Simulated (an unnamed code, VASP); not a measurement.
## FeCo in VASP and in the unnamed code

```
Fe Co
1.0
     2.76449    0.00000    0.00000
     0.00000    2.76449    0.00000
     0.00000    0.00000    2.76449
Fe Co
1 1
Direct
  0.50000 0.50000 0.50000
  0.00000 0.00000 0.00000
```

Alike in both runs: functional LDA; k mesh 14 × 14 × 14; occupations gaussian, width 0.1 eV; collinear spin.

The unnamed code relaxed the structure, and its values are those at the end. VASP's run is a single point on that final structure, the one shown.

|  | VASP | unnamed code |
| --- | --- | --- |
| version | VASP 6.6.1 | unnamed code |
| potentials or method | VASP PAW LDA potentials, release 64 (Fe, Co) | scalar-relativistic, plane waves, PAW |
| plane-wave cutoff (eV) | 600 | 420 |
| valence electrons in the cell | 17 | 33 |

|  | VASP | unnamed code | unnamed code less VASP |
| --- | --- | --- | --- |
| gap on the k mesh at the Fermi level (eV) | none | none | - |
| pressure (GPa) | -0.9 | 0.0 | +0.91 |
| net moment per atom (μB) | 2.13 | 2.16 | +0.029 |
| size of the moment on the site where the two differ most (μB) | 1.69 | 1.75 | +0.067 |

LDA's correlation is that of Perdew and Zunger in VASP and of Perdew and Wang (1992) in the unnamed code. Site moments also hang on the region over which each program counts them. A gap of «none» marks a metal or a gap that the smearing closes. VASP's potentials hold 17 valence electrons a cell and the unnamed code's 33, so a difference there can come from the potentials and not from the codes.

Time and hardware:

|  | VASP | unnamed code |
| --- | --- | --- |
| wall time | not given | 44 s |
| run on | 1 core | 1 thread |
| processor | virtual AMD Turin | Intel Xeon 6975P-C (Granite Rapids) |
| launch command | `mpirun -np 1 vasp_std > vasp.out` | `dft run input.yaml --threads 1 --pin off --max-ram 2560MiB --backend cpu --events-out ev --progress --plain --runs-dir out` |

Each run was timed once on a host shared with other jobs, which can slow it. The unnamed code's time covers its whole relaxation, of 8 steps. The unnamed code was a development build.
